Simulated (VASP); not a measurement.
# InAs (F-43m) in VASP: notebook, part 2 of 2

VASP 6.6.1. Earlier steps stand in the parts before.

**3. Single point, PBEsol**

This run uses another cell than the first one, of 26.87 Å³/atom.

Contents of INCAR:

```
SYSTEM = InAs
ALGO = Normal
EDIFF = 1E-6
ENCUT = 500
GGA = PS
GGA_COMPAT = .False.
ISIF = 2
ISMEAR = 0
LASPH = .True.
LCHARG = .False.
LREAL = .False.
LWAVE = .False.
NBANDS = 16
NELM = 120
PREC = Accurate
SIGMA = 0.1
```

Contents of KPOINTS:

```
k-points
0
Gamma
  10 10 10
  0 0 0
```

Contents of POSCAR:

```
InAs
1.0
    0.0000000000      2.9952182113      2.9952182113
    2.9952182113      0.0000000000      2.9952182113
    2.9952182113      2.9952182113      0.0000000000
In As
1 1
Direct
    0.0000000000      0.0000000000      0.0000000000
    0.2500000000      0.2500000000      0.2500000000
```

Potentials or basis: VASP PAW PBE potentials, release 64 (In_d, As).

Started as:

```console
cat potpaw_PBE.64/In_d/POTCAR potpaw_PBE.64/As/POTCAR > POTCAR
mpirun -np 1 vasp_std > vasp.out
```

It took 29 s on 1 thread of Intel Xeon 8481C, shared host; peak memory 0.2 GiB.

Results (log left out):

| Item | Value |
| --- | --- |
| Free energy | -8.4640 eV |
| Pressure | 3.1 GPa |
| Band gap on the k mesh | zero (filled and empty bands touch) |

Levels at points of the mesh, in eV from the Fermi level:
```
           k point  band 5  band 6  band 7  band 8  band 9  band 10  band 11  band 12  band 13  band 14
(0.00, 0.00, 0.00)  -14.29  -12.12   -0.18   -0.04   -0.04    -0.04     3.83     3.83     3.83     7.39
(0.50, 0.00, 0.00)  -14.29  -10.54   -6.00   -1.08   -1.08     0.89     4.60     4.60     6.70     9.02
(0.50, 0.50, 0.00)  -14.27   -9.96   -6.05   -2.48   -2.48     1.35     1.94     9.22     9.38     9.38
```

Caveat: the cell stands under pressure; semilocal functionals underestimate gaps, and a narrow one can read as zero; the PAW data sets were made with another functional, which shifts forces and pressure a little; spin-orbit coupling is left out, which moves the levels of the heavy elements.

**4. Relaxation of cell and atoms, PBEsol, target pressure 25 GPa, at which the enthalpy is minimised**

This run uses another cell than the first one, of 21.96 Å³/atom.

Contents of INCAR:

```
SYSTEM = InAs
PREC     = Accurate       ! precision mode
ENCUT    = 500            ! plane-wave cutoff, eV
EDIFF    = 1E-7           ! SCF threshold, eV
ISMEAR   = 0              ! smearing method
SIGMA    = 0.02           ! smearing width, eV
LREAL    = .FALSE.        ! projectors in reciprocal space
LASPH    = .TRUE.         ! aspherical terms in the spheres
NELM     = 120            ! most SCF steps
ALGO     = Normal         ! electronic algorithm
ISIF     = 3              ! what is computed and relaxed
LWAVE    = .FALSE.        ! write WAVECAR
LCHARG   = .FALSE.        ! write CHGCAR
GGA      = PS             ! functional
IBRION   = 2              ! ionic algorithm
NSW      = 70             ! ionic steps
EDIFFG   = -0.004         ! ionic threshold
PSTRESS  = 250.0        
GGA_COMPAT= .FALSE.      
NELMIN   = 4
```

Contents of KPOINTS:

```
regular mesh
0
G
  10 10 10
  0 0 0
```

Contents of POSCAR:

```
InAs
1.0
    0.0000000000      2.8001342562      2.8001342562
    2.8001342562      0.0000000000      2.8001342562
    2.8001342562      2.8001342562      0.0000000000
In As
1 1
Direct
    0.0000000000      0.0000000000      0.0000000000
    0.2500000000      0.2500000000      0.2500000000
```

Potentials or basis: VASP PAW PBE potentials, release 64 (In_d, As).

Started as:

```console
cat potpaw_PBE.64/In_d/POTCAR potpaw_PBE.64/As/POTCAR > POTCAR
mpirun -np 1 vasp_std > vasp.out
```

OUTCAR:

```text
SYSTEM = InAs
   PREC = Accurate
   ENCUT = 500
   EDIFF = 1E-7
   ISMEAR = 0
   LREAL = .FALSE.
   LASPH = .TRUE.
   NELM = 120
   ISIF = 3
   GGA = PS
   IBRION = 2
   NSW = 70
   EDIFFG = -0.004
   PSTRESS = 250.0
   NELMIN = 4

 ion  position               nearest neighbor table
   1  0.000  0.000  0.000-   2 2.42   2 2.42   2 2.42   2 2.42
   2  0.250  0.250  0.250-   1 2.42   1 2.42   1 2.42   1 2.42

  LATTYP: Found a face centered cubic cell.
 ALAT       =     5.6002685124

  Lattice vectors:

 A1 = (   0.0000000000,   2.8001342562,   2.8001342562)
 A2 = (   2.8001342562,   0.0000000000,   2.8001342562)
 A3 = (   2.8001342562,   2.8001342562,   0.0000000000)

Analysis of symmetry for initial positions (statically):
=====================================================================
 Subroutine PRICEL returns:
[... 268 lines left out ...]
      1      -8.0169      2.00000
      2      -8.0169      2.00000
      3      -8.0169      2.00000
      4      -7.7577      2.00000
      5      -7.7577      2.00000
      6      -6.6271      2.00000
      7       7.0440      2.00000
      8       7.0440      2.00000
      9       7.0440      2.00000
     10       7.9027      0.00000
     11      10.9101      0.00000
     12      10.9101      0.00000
     13      10.9101      0.00000
[... 354 lines left out ...]
  band No.  band energies     occupation
      1      -8.3466      2.00000
      2      -7.8873      2.00000
      3      -7.8798      2.00000
      4      -7.8288      2.00000
      5      -7.7216      2.00000
      6      -4.4224      2.00000
      7       1.3297      2.00000
      8       3.9446      2.00000
      9       4.3121      2.00000
     10       8.6786      0.00000
     11       9.8763      0.00000
     12      14.5017      0.00000
     13      15.2448      0.00000

 [... further k-points ...]

------------------------ aborting loop because EDIFF is reached ----------------------------------------

  FORCE on cell =-STRESS in cart. coord.  units (eV):
  Direction    XX          YY          ZZ          XY          YZ          ZX
  --------------------------------------------------------------------------------------
  -------------------------------------------------------------------------------------
  Total        6.8638594      6.8638594      6.8638594      0.0000000      0.0000000      0.0000000
  in kB      250.0541425    250.0541425    250.0541425      0.0000000      0.0000000      0.0000000
  external PRESSURE =       0.0541425 kB  Pullay stress =     250.0000000 kB
[... 21 lines left out ...]
  energy  without entropy=       -7.7161262324  energy(sigma->0) =       -7.71612623

  enthalpy is  TOTEN    =        -0.8537530188 eV   P V=        6.8623732136

 reached required accuracy - stopping structural energy minimisation
```

OSZICAR:

```text
N       E                     dE             d eps       ncg     rms          rms(c)
DAV:   1     0.114652384124E+03    0.11465E+03   -0.86093E+03  1232   0.158E+03
[... 27 lines left out ...]
DAV:   2    -0.771640288329E+01    0.16870E-02   -0.34806E-03  1537   0.177E+00    0.102E-01
DAV:   3    -0.771612956749E+01    0.27332E-03   -0.76844E-04  1597   0.751E-01    0.668E-02
DAV:   4    -0.771612852836E+01    0.10391E-05   -0.44346E-05  1302   0.715E-02    0.492E-02
DAV:   5    -0.771612527718E+01    0.32512E-05   -0.63264E-06  1439   0.250E-02    0.199E-02
DAV:   6    -0.771612584247E+01   -0.56529E-06   -0.10156E-06  1888   0.124E-02    0.803E-03
DAV:   7    -0.771612627667E+01   -0.43420E-06   -0.16889E-07   951   0.566E-03    0.130E-03
DAV:   8    -0.771612623239E+01    0.44282E-07   -0.46654E-08   676   0.341E-03
   3 F= -.85375302E+00 E0= -.85375302E+00  d E =-.533918E-04
```

CONTCAR:

```text
InAs
   1.00000000000000
     0.0000000000000000    2.8015925288215238    2.8015925288215238
     2.8015925288215238    0.0000000000000000    2.8015925288215238
     2.8015925288215238    2.8015925288215238   -0.0000000000000000
  In              As
     1     1
Direct
     0.0000000000000000    0.0000000000000000    0.0000000000000000
     0.2500000000000000    0.2500000000000000    0.2500000000000000

  0.00000000E+00  0.00000000E+00  0.00000000E+00
  0.00000000E+00  0.00000000E+00  0.00000000E+00
```

Run time: 37 s. Hardware: 1 thread of Intel Xeon 8481C, shared host; peak memory 0.19 GiB.

What came out:

| Item | Value |
| --- | --- |
| Free energy | -7.7161 eV |
| Relaxed volume | 21.99 Å³/atom |
| Relaxed cell | a = 3.962 Å, b = 3.962 Å, c = 3.962 Å, α = 60.00°, β = 60.00°, γ = 60.00° |
| Space group after relaxing (to 0.1 Å) | F-43m (No. 216) |
| Energy change on relaxing (the run minimises the enthalpy) | -5.4 meV/atom |
| Ionic steps | 3 |
| Pressure after relaxing | 25.0 GPa |
| Band gap on the k mesh | 0.86 eV |

Step by step:
```tsv
step	energy change (eV)	largest force (eV/Å)	pressure (GPa)	volume (Å³)
1	0.0000	0.0000	25.25	43.91
2	-0.0342	0.0000	24.47	44.13
3	-0.0108	0.0000	25.01	43.98
```

Final structure:
```
In As
1.0
     0.00000    2.80159    2.80159
     2.80159    0.00000    2.80159
     2.80159    2.80159    0.00000
In As
1 1
Direct
  0.00000 0.00000 0.00000
  0.25000 0.25000 0.25000
```

Caveat: the cell is relaxed towards a set pressure, so the run minimises the enthalpy, not the energy; the PAW data sets were made with another functional, which shifts forces and pressure a little; spin-orbit coupling is left out, which moves the levels of the heavy elements.

**5. Single point, PBEsol**

This run uses another cell than the first one, of 22.92 Å³/atom.

Contents of INCAR:

```
SYSTEM = InAs
  PREC = Accurate
  ENCUT = 500
  EDIFF = 1E-6
  ISMEAR = 0
  SIGMA = 0.02
  LREAL = .FALSE.
  LASPH = .TRUE.
  NELM = 120
  ALGO = Normal
  ISIF = 2
  LWAVE = .FALSE.
  LCHARG = .FALSE.
  GGA = PS
  NBANDS = 16
  GGA_COMPAT = .FALSE.
```

Contents of KPOINTS:

```
Automatic mesh
0
G
  10 10 10
  0 0 0
```

Contents of POSCAR:

```
InAs
1.0
    0.0000000000      2.8405548639      2.8405548639
    2.8405548639      0.0000000000      2.8405548639
    2.8405548639      2.8405548639      0.0000000000
In As
1 1
Direct
    0.0000000000      0.0000000000      0.0000000000
    0.2500000000      0.2500000000      0.2500000000
```

Started as:

```console
cat potpaw_PBE.64/In_d/POTCAR potpaw_PBE.64/As/POTCAR > POTCAR
mpirun -np 1 vasp_std > vasp.out
```

It took 48 s on 1 thread of Intel Xeon 8481C, shared host; peak memory 0.18 GiB.

Results (log left out):

```yaml
Free_energy: -7.9707 eV
Pressure: 18.9 GPa
Band_gap_on_the_k_mesh: 0.66 eV
```

Levels at points of the mesh, in eV from the valence-band top:
```
           k point  band 7  band 8  band 9  band 10  band 11  band 12
(0.00, 0.00, 0.00)    0.00    0.00    0.00     0.66     3.88     3.88
(0.50, 0.00, 0.00)   -6.94   -1.32   -1.32     1.28     4.66     4.66
(0.50, 0.50, 0.00)   -6.81   -3.07   -3.07     1.07     1.90    10.40
```

Caveat: the cell stands under pressure; semilocal functionals underestimate gaps, and a narrow one can read as zero; the PAW data sets were made with another functional, which shifts forces and pressure a little; spin-orbit coupling is left out, which moves the levels of the heavy elements. A k mesh can miss the band edges.

**6. The runs side by side**

```csv
task,cell,smearing,gap on the mesh (eV),pressure (GPa)
relaxation of cell and atoms,"relaxed to 18.75 GPa from a = 4.086 Å, angles 60.0°, 2 atoms",gaussian 0.02 eV,0.65,18.7
single point,"a = 4.236 Å, angles 60.0°, 2 atoms",gaussian 0.1 eV,none,3.1
relaxation of cell and atoms,"relaxed to 25 GPa from a = 3.960 Å, angles 60.0°, 2 atoms",gaussian 0.02 eV,0.86,25.0
single point,"a = 4.017 Å, angles 60.0°, 2 atoms",gaussian 0.02 eV,0.66,18.9
```

Alike in all rows: level PBEsol; potentials or basis VASP PAW PBE potentials, release 64 (In_d, As); no spin polarisation; k mesh 10 × 10 × 10; cutoff (eV) 500.

Caveats: the PAW data sets were made with another functional, which shifts forces and pressure a little; spin-orbit coupling is left out, which moves the levels of the heavy elements; semilocal functionals underestimate gaps, and a narrow one can read as zero (at least some runs); the cell is relaxed towards a set pressure, so the run minimises the enthalpy, not the energy (at least some runs); the cell stands under pressure (at least some runs).

Total energies depend on the potentials used, so only differences within one code and one set of settings carry meaning.
